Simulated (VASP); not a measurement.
# GaN: single point with PBEsol

System: GaN, a sheet with vacuum.

```
Ga N
1.0
     3.17839    0.00000    0.00000
    -1.58920    2.75257    0.00000
     0.00000    0.00000   16.00000
Ga N
1 1
Cartesian
  0.0000 1.8350 8.0000
  1.5892 0.9175 8.0000
```

| Item | Value |
| --- | --- |
| Program | VASP 6.6.1 |
| Task | single point |
| Functional | PBEsol |
| Potentials or basis | VASP PAW PBE potentials, release 64 (Ga_d, N) |
| Cutoff | 520 eV |
| k mesh | 12 × 12 × 1 |
| Occupations | gaussian, width 0.03 eV |
| Spin | no spin polarisation |

```
Band gap on the k mesh : 2.36 eV (least direct gap 2.60 eV)
```

Levels at points of the mesh, in eV from the valence-band top:
```
           k point  band 7  band 8  band 9  band 10  band 11  band 12
(0.00, 0.00, 0.00)   -2.70   -0.24   -0.24     2.36     4.97     5.23
(0.50, 0.00, 0.00)   -6.21   -2.12   -0.36     4.79     5.40     8.42
```

Wall time 48 s on 1 thread of AMD EPYC 7R43 64-Core Processor (Zen 3), with other jobs on the host, peak memory 0.22 GiB.
